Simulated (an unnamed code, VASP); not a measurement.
One calculation of AlGa3N4, two programs

File INCAR:

```
SYSTEM = AlGa3N4
ALGO = Normal ; EDIFF = 1E-6
ENCUT = 520 ; GGA = CA
ISIF = 2 ; ISMEAR = 0
LASPH = .TRUE. ; LCHARG = .FALSE.
LREAL = .FALSE. ; LWAVE = .FALSE.
NBANDS = 41 ; NELM = 80
PREC = Accurate ; SIGMA = 0.05
```

KPOINTS

```
k-points
0
G
  6 6 6
  0 0 0
```

Contents of POSCAR:

```
AlGa3N4
1.0
    4.5428476540      0.0693393783      0.0693393783
    0.0693393783      4.5428476540      0.0693393783
    0.0693393783      0.0693393783      4.5428476540
Al Ga N
1 3 4
Direct
    0.0000000000      0.0000000000      0.0000000000
    0.5000000000      0.5000000000      0.0000000000
    0.5000000000      0.0000000000      0.5000000000
    0.0000000000      0.5000000000      0.5000000000
    0.7548078379      0.7548078379      0.2451921621
    0.7548078379      0.2451921621      0.7548078379
    0.2451921621      0.7548078379      0.7548078379
    0.2451921621      0.2451921621      0.2451921621
```

Input for the unnamed code:

```yaml
crystal:
  lattice:
    - [4.542847654, 0.0693393783, 0.0693393783]
    - [0.0693393783, 4.542847654, 0.0693393783]
    - [0.0693393783, 0.0693393783, 4.542847654]
  atoms:
    - { symbol: Al, position: [0.0, 0.0, 0.0] }
    - { symbol: Ga, position: [0.5, 0.5, 0.0] }
    - { symbol: Ga, position: [0.5, 0.0, 0.5] }
    - { symbol: Ga, position: [0.0, 0.5, 0.5] }
    - { symbol: "N", position: [0.7548078379, 0.7548078379, 0.2451921621] }
    - { symbol: "N", position: [0.7548078379, 0.2451921621, 0.7548078379] }
    - { symbol: "N", position: [0.2451921621, 0.7548078379, 0.7548078379] }
    - { symbol: "N", position: [0.2451921621, 0.2451921621, 0.2451921621] }
basis:
  ecutwfc: 520.0
kpoints:
  mp_grid: { grid: [6, 6, 6] }
hamiltonian:
  xc: lda
  pseudopotentials: { kind: paw, paw: { folder: soft_1 } }
scf:
  occupations: { method: gaussian, width: 0.05 }
output:
  forces: true
  stress: true
  eigenvalues: true
```

Alike in both runs: task single point; functional LDA; k mesh 6 × 6 × 6; occupations gaussian, width 0.05 eV; no spin polarisation.

```csv
,VASP,unnamed code
version,VASP 6.6.1,unnamed code
potentials or method,"VASP PAW LDA potentials, release 64 (Al, Ga_d, N), cutoff 520 eV","scalar-relativistic, plane waves, PAW"
valence electrons in the cell,62,62
```

|  | VASP | unnamed code | unnamed code less VASP |
| --- | --- | --- | --- |
| gap on the k mesh at the Fermi level (eV) | 1.92 | 1.91 | -0.008 |
| least direct gap on the mesh (eV) | 1.92 | 1.91 | -0.008 |
| pressure (GPa) | -12.1 | -12.9 | -0.75 |
| traceless stress, the component that is largest in VASP (GPa) | -4.94 | -4.85 | +0.085 |
| rms of the force components (eV/Å) | 0.122 | 0.112 | -0.0099 |

LDA's correlation is that of Perdew and Zunger in VASP and of Perdew and Wang (1992) in the unnamed code. Atom by atom the forces differ by 0.014 eV/Å (rms over components).

Time and hardware:

|  | unnamed code | VASP |
| --- | --- | --- |
| wall time | 7.6 s | not given |
| run on | 2 threads | 1 core |
| processor | Arm Neoverse V2 | Intel Xeon 6975P-C (Granite Rapids) |
| launch command | `dft run input.yaml --threads 2 --pin off --max-ram 4096MiB --backend cpu --events-out ev --progress --plain --runs-dir out` | `mpirun -np 1 vasp_std > vasp.out` |

Each run was timed once on a shared host, so it is rough. A run may also have computed things that aren't shown. The unnamed code was a development build. These times show the scale of the cost.
